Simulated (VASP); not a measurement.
# SbSe5 (P-6m2) in VASP: single point with PBE

Aim: the single point of SbSe5 with PBE.

Everything below comes from runs of VASP 6.6.1. Logs are shortened: lines on timing, memory, paths and dates and some standing lists are left out, and cuts for length are marked.

## Step 1: The cell of the first run

Symmetry: P-6m2, No. 187, hexagonal system. The conventional cell has a = 3.681 Å, b = 3.681 Å, c = 15.039 Å, α = 90.00°, β = 90.00°, γ = 120.00°. Within 3.7 Å of Sb (site symmetry -6m2) lie 6 Se at 2.81 Å and 6 Sb at 3.68 Å. Se (site symmetry 3m) has 3 Sb at 2.81 Å and 7 Se at 3.68 Å within 3.7 Å. Within 3.7 Å of Se (site symmetry 3m) lie 10 Se at 2.75 to 3.68 Å. Within 3.7 Å of Se (site symmetry -6m2) lie 12 Se at 2.75 to 3.68 Å.

The cell was built from a structure type or drawn by symmetry, and may not be a known phase.

## Step 2: Single point, PBE

Contents of INCAR:

```
  PREC = Accurate
  ENCUT = 500
  EDIFF = 1E-6
  ISMEAR = 0
  SIGMA = 0.2
  LREAL = False
  LASPH = True
  NELM = 120
  ALGO = Normal
  ISIF = 2
  LWAVE = False
  LCHARG = False
  GGA = PE
  NBANDS = 26
  GGA_COMPAT = False
```

Contents of KPOINTS:

```
regular mesh
0
Gamma
  5 5 1
```

Contents of POSCAR:

```
SbSe5
1.0
    3.6812595467      0.0000000029      0.0000000000
   -1.8406297759      3.1880642840      0.0000000000
    0.0000000000      0.0000000000     15.0386997324
Sb Se
1 5
Direct
    0.6666666667      0.3333333333      0.0000000000
    0.0000000000      0.0000000000      0.8775540858
    0.6666666667      0.3333333333      0.6155205489
    0.0000000000      0.0000000000      0.5000000000
    0.6666666667      0.3333333333      0.3844794511
    0.0000000000      0.0000000000      0.1224459142
```

Potentials or basis: VASP PAW PBE potentials, release 64 (Sb, Se).

On the command line:

```console
$ cat potpaw_PBE.64/Sb/POTCAR potpaw_PBE.64/Se/POTCAR > POTCAR
$ mpirun -np 1 vasp_std > vasp.out
```

OUTCAR:

```text
PREC = Accurate
   ENCUT = 500
   EDIFF = 1E-6
   ISMEAR = 0
   LREAL = False
   LASPH = True
   NELM = 120
   ISIF = 2
   GGA = PE

 ion  position               nearest neighbor table
   1  0.667  0.333  0.000-   2 2.81   6 2.81   2 2.81   6 2.81   2 2.81   6 2.81
   2  0.000  0.000  0.878-   1 2.81   1 2.81   1 2.81
   3  0.667  0.333  0.616-   4 2.75   4 2.75   4 2.75
   4  0.000  0.000  0.500-   3 2.75   5 2.75   3 2.75   5 2.75   3 2.75   5 2.75
   5  0.667  0.333  0.384-   4 2.75   4 2.75   4 2.75
   6  0.000  0.000  0.122-   1 2.81   1 2.81   1 2.81

  LATTYP: Found a hexagonal cell.
 ALAT       =     3.6812595467
 C/A-ratio  =     4.0852049527

  Lattice vectors:

 A1 = (   3.6812595467,   0.0000000029,   0.0000000000)
 A2 = (  -1.8406297759,   3.1880642840,   0.0000000000)
 A3 = (   0.0000000000,   0.0000000000,  15.0386997324)

Analysis of symmetry for initial positions (statically):
=====================================================================
 Subroutine PRICEL returns:
 Original cell was already a primitive cell.

 Routine SETGRP: Setting up the symmetry group for a
 hexagonal supercell.

 Subroutine GETGRP returns: Found 12 space group operations
 (whereof 12 operations were pure point group operations)
 out of a pool of 24 trial point group operations.

The static configuration has the point symmetry D_3h.

Analysis of symmetry for dynamics (positions and initial velocities):
=====================================================================
 Subroutine PRICEL returns:
 Original cell was already a primitive cell.

 Routine SETGRP: Setting up the symmetry group for a
 hexagonal supercell.

 Subroutine GETGRP returns: Found 12 space group operations
 (whereof 12 operations were pure point group operations)
 out of a pool of 24 trial point group operations.

The dynamic configuration has the point symmetry D_3h.

 Subroutine INISYM returns: Found 12 space group operations
 (whereof 12 operations are pure point group operations),
 and found     1 'primitive' translations

----------------------------------------------------------------------------------------

                                     Primitive cell

  volume of cell :     176.4956

  direct lattice vectors                    reciprocal lattice vectors
     3.681259547  0.000000003  0.000000000     0.271646154  0.156834981  0.000000000
    -1.840629776  3.188064284  0.000000000    -0.000000000  0.313669961  0.000000000
[... 76 lines left out ...]
   NSW    =      0    number of steps for IOM
   IBRION =     -1    ionic relax: 0-MD 1-quasi-New 2-CG
   NFREE  =      0    steps in history (QN), initial steepest desc. (CG)
   ISIF   =      2    stress and relaxation
   ISYM   =      2    0-nonsym 1-usesym 2-fastsym
   POTIM  = 0.5000    time-step for ionic-motion
   TEBEG  =    0.0;   TEEND  =   0.0 temperature during run
   PSTRESS=    0.0 pullay stress
   NELECT =      35.0000    total number of electrons
   NUPDOWN=      -1.0000    fix difference up-down
   EMIN   =  10.00;   EMAX   =-10.00  energy-range for DOS
   EFERMI =   0.00;   METHOD = LEGACY
   ISMEAR =     0;   SIGMA  =   0.20  broadening in eV -4-tet -1-fermi 0-gaus
   EFERMI_NEDOS =   21; number of points for ismear=-14 and -15
   IALGO  =     38    algorithm
   IMIX   =      4    mixing-type and parameters
     AMIX     =   0.40;   BMIX     =  1.00
     AMIX_MAG =   1.60;   BMIX_MAG =  1.00
  volume/ion in A,a.u.               =      29.42       198.51
  Fermi-wavevector in a.u.,A,eV,Ry     =   0.954669  1.804063 12.400259  0.911393
  Thomas-Fermi vector in A             =   2.083437
   LORBIT       =      0    0 simple, 1 ext, 2 COOP (PROOUT), +10 PAW based schemes
   GGA     = PE    functional components
   LHFCALC =     F    Hartree Fock is set to
   AEXX    =    0.0000 exact exchange contribution
   IVDW    =     0    specifies the selected vdW correction
   LEPSILON=     F    determine dielectric tensor
   LRPA    =     F    only Hartree local field effects (RPA)
 non-spin polarized calculation
 Gauss-broadening in eV      SIGMA  =   0.20
  energy-cutoff  :      500.00
  volume of cell :      176.50
 maximum number of plane-waves:      4507
 NGX is ok and might be reduce to    28
   NGX = 13   NGY = 13   NGZ = 55

 number of electron      34.9999999 magnetization

 Free energy of the ion-electron system (eV)
  ---------------------------------------------------
  ext. energy  EPLUGINS =         0.00000000
  ---------------------------------------------------
  free energy    TOTEN  =       -20.14768898 eV

  energy without entropy =      -20.10212145  energy(sigma->0) =      -20.12490522

 E-fermi :   2.9426     XC(G=0):  -8.6019

 val. band max:        2.8897986780   @ k =   0.0000   0.0000   0.0000
 cond. band min:       2.9837376952   @ k =   0.0000   0.0000   0.0000
 fundamental gap:      0.0939390172
 Fermi energy:         2.9425943885

 k-point     1 :       0.0000    0.0000    0.0000
  band No.  band energies     occupation
      1     -13.2035      2.00000
      2     -11.4859      2.00000
      3     -10.3060      2.00000
      4     -10.0737      2.00000
      5      -7.9193      2.00000
      6      -5.4675      2.00000
[... 134 lines left out ...]
     25       9.3607      0.00000
     26       9.8656      0.00000

------------------------ aborting loop because EDIFF is reached ----------------------------------------

  FORCE on cell =-STRESS in cart. coord.  units (eV):
  Direction    XX          YY          ZZ          XY          YZ          ZX
  --------------------------------------------------------------------------------------
  -------------------------------------------------------------------------------------
  Total        0.0976833      0.0976833      0.4140982     -0.0000000     -0.0000000     -0.0000000
  in kB        0.8867414      0.8867414      3.7590676     -0.0000000     -0.0000000     -0.0000000
  external PRESSURE =       1.8441835 kB  Pullay stress =       0.0000000 kB

 VOLUME and BASIS-vectors are now :
 -----------------------------------------------------------------------------
  energy-cutoff  :      500.00
  volume of cell :      176.50
      direct lattice vectors                 reciprocal lattice vectors
     3.681259547  0.000000003  0.000000000     0.271646154  0.156834981  0.000000000
    -1.840629776  3.188064284  0.000000000    -0.000000000  0.313669961  0.000000000
     0.000000000  0.000000000 15.038699732     0.000000000  0.000000000  0.066495110

 POSITION                                       TOTAL-FORCE (eV/Angst)
 -----------------------------------------------------------------------------------
      1.84063      1.06269      0.00000        -0.000000     -0.000000      0.000000
      0.00000      0.00000     13.19727        -0.000000     -0.000000     -0.029491
      1.84063      1.06269      9.25663         0.000000      0.000000      0.041159
      0.00000      0.00000      7.51935        -0.000000      0.000000      0.000000
      1.84063      1.06269      5.78207         0.000000      0.000000     -0.041159
      0.00000      0.00000      1.84143        -0.000000     -0.000000      0.029491
 -----------------------------------------------------------------------------------
    total drift:                                0.000000     -0.000000      0.000000

  FREE ENERGIE OF THE ION-ELECTRON SYSTEM (eV)
  ---------------------------------------------------
  free  energy   TOTEN  =       -20.1476889850 eV

  energy  without entropy=      -20.1021214539  energy(sigma->0) =      -20.12490522
```

stdout:

```text
POSCAR found type information on POSCAR SbSe
 POSCAR found :  2 types and       6 ions
 scaLAPACK will be used
 LDA part: xc-table for (Slater+PW92), standard interpolation
 POSCAR, INCAR and KPOINTS ok, starting setup
 FFT: planning ... GRIDC
 FFT: planning ... GRID_SOFT
 FFT: planning ... GRID
 WAVECAR not read
 entering main loop
```

Wall time 15 s (1 thread of AMD EPYC 9R45 (Zen 5), shared host); peak memory 0.24 GiB.

What came out:

```
Free energy            : -20.1477 eV
Pressure               : 0.2 GPa
Largest force          : 0.041 eV/Å
Band gap on the k mesh : zero (an odd number of electrons rules out a gap without spin polarisation)
```

Forces in eV/Å, atoms in the order of the input:
```
Sb   0.000  0.000  0.000
Se   0.000  0.000 -0.029
Se   0.000  0.000  0.041
Se   0.000  0.000  0.000
Se   0.000  0.000 -0.041
Se   0.000  0.000  0.029
```

Caveat: the k points lie up to 0.42 Å⁻¹ apart, too coarse for converged energies and pressures of a metal; spin-orbit coupling is left out, which moves the levels of the heavy elements; this functional lacks dispersion, which binds the layers, so the pressure and a relaxed spacing across them are unreliable.
